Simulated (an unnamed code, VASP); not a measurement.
**Two plane-wave programs on Ta5Ru**

Contents of INCAR:

```
SYSTEM = Ta5Ru
PREC     = Accurate       ! precision mode
ENCUT    = 520            ! plane-wave cutoff, eV
EDIFF    = 1E-6           ! SCF threshold, eV
ISMEAR   = 0              ! smearing method
SIGMA    = 0.1            ! smearing width, eV
LREAL    = .FALSE.        ! projectors in reciprocal space
LASPH    = .TRUE.         ! aspherical terms in the spheres
NELM     = 80             ! most SCF steps
ALGO     = Normal         ! electronic algorithm
ISIF     = 2              ! what is computed and relaxed
LWAVE    = .FALSE.        ! write WAVECAR
LCHARG   = .FALSE.        ! write CHGCAR
GGA      = PE             ! functional
NBANDS   = 44             ! bands
```

File KPOINTS:

```
Automatic mesh
0
G
  6 6 2
  0 0 0
```

File POSCAR:

```
Ta5Ru
1.0
    3.2396557000      0.0000000000      0.0000000000
    0.0000000000      3.2396557000      0.0000000000
    0.0000000000      0.0000000000      9.9719352000
Ta Ru
5 1
Direct
    0.0000000000      0.0000000000      0.1698730000
    0.5000000000      0.5000000000      0.3413100000
    0.5000000000      0.5000000000      0.6586900000
    0.0000000000      0.0000000000      0.8301270000
    0.5000000000      0.5000000000      0.0000000000
    0.0000000000      0.0000000000      0.5000000000
```

Input for the unnamed code:

```yaml
crystal:
  lattice:
    - [3.2396557, 0.0, 0.0]
    - [0.0, 3.2396557, 0.0]
    - [0.0, 0.0, 9.9719352]
  atoms:
    - { symbol: Ta, position: [0.0, 0.0, 0.169873] }
    - { symbol: Ta, position: [0.5, 0.5, 0.34131] }
    - { symbol: Ta, position: [0.5, 0.5, 0.65869] }
    - { symbol: Ta, position: [0.0, 0.0, 0.830127] }
    - { symbol: Ta, position: [0.5, 0.5, 0.0] }
    - { symbol: Ru, position: [0.0, 0.0, 0.5] }
basis:
  ecutwfc: 420
kpoints:
  mp_grid: { grid: [6, 6, 2] }
hamiltonian:
  xc: pbe
scf:
  occupations: { method: gaussian, width: 0.1 }
  lower_state_search: "off"
output:
  forces: true
  stress: true
  eigenvalues: true
```

Alike in both runs: task single point; functional PBE; k mesh 6 × 6 × 2; occupations gaussian, width 0.1 eV; no spin polarisation.

|  | VASP | unnamed code |
| --- | --- | --- |
| version | VASP 6.6.1 | unnamed code |
| potentials or method | VASP PAW PBE potentials, release 64 (Ta_pv, Ru_pv) | scalar-relativistic, plane waves, PAW |
| plane-wave cutoff (eV) | 520 | 420 |
| valence electrons in the cell | 69 | 81 |

```tsv
	VASP	unnamed code	unnamed code less VASP
gap on the k mesh at the Fermi level (eV)	none	none	-
pressure (GPa)	0.6	0.5	-0.09
traceless stress, the component that is largest in VASP (GPa)	-0.56	-0.56	+0.003
rms of the force components (eV/Å)	0.017	0.018	+0.0010
```

Atom by atom the forces differ by 0.001 eV/Å (rms over components). A gap of «none» marks a metal or a gap that the smearing closes. VASP's potentials hold 69 valence electrons a cell and the unnamed code's 81, so a difference there can come from the potentials and not from the codes.

Neither program's run includes spin-orbit coupling.

Cost of the runs:

|  | unnamed code | VASP |
| --- | --- | --- |
| wall time | 1.8 s | not given |
| run on | 4 threads | 1 core |
| processor | Intel Xeon Platinum 8259CL (Skylake/Cascade Lake) | Intel Xeon Platinum 8488C (Sapphire Rapids) |
| launch command | `dft run input.yaml --threads 4 --pin off --max-ram 8192MiB --backend cpu --events-out ev --progress --plain --runs-dir out` | `mpirun -np 1 vasp_std > vasp.out` |

Each run was timed once on a host shared with other jobs, which can slow it. A run may also have computed things that aren't shown. The unnamed code was a development build.
